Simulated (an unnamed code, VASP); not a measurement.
TiIn4: VASP beside the unnamed code

```xyz
5
Lattice="-3.0256 3.0256 3.0256 3.0256 -3.0256 3.0256 3.0256 3.0256 -3.0256" Properties=species:S:1:pos:R:3 pbc="T T T"
Ti    0.0000    0.0000    0.0000
In    1.5128    1.5128    1.5128
In   -1.5128    1.5128    1.5128
In    1.5128    1.5128   -1.5128
In    1.5128   -1.5128    1.5128
```

Change from the starting cell: species swapped into the Hg4Pt type (Im-3m, No. 229).

Alike in both runs: task single point; functional PBE; k mesh 4 × 4 × 4; occupations gaussian, width 0.1 eV; no spin polarisation.

|  | VASP | unnamed code |
| --- | --- | --- |
| version | VASP 6.6.1 | unnamed code |
| potentials or method | VASP PAW PBE potentials, release 64 (Ti_sv, In_d) | scalar-relativistic, plane waves, PAW |
| plane-wave cutoff (eV) | 520 | 420 |
| valence electrons in the cell | 64 | 64 |

|  | VASP | unnamed code | unnamed code less VASP |
| --- | --- | --- | --- |
| gap on the k mesh at the Fermi level (eV) | none | none | - |
| pressure (GPa) | 18.3 | 18.3 | -0.08 |

A gap of «none» marks a metal or a gap that the smearing closes.

The k mesh is coarse, so the values compare programs but aren't converged.

How long it took:

|  | VASP | unnamed code |
| --- | --- | --- |
| wall time | not given | 2.4 s |
| run on | 1 core | 1 thread |
| processor | AMD EPYC 9R45 (Zen 5) | Arm Neoverse V1 |
| launch command | `mpirun -np 1 vasp_std > vasp.out` | `dft run input.yaml --threads 1 --pin off --max-ram 2560MiB --backend cpu --events-out ev --progress --plain --runs-dir out` |

Each time is that of a single run on a host shared with other jobs, which can slow it. A time includes anything else that the run computed. The unnamed code was a development build. These times show the scale of the cost.
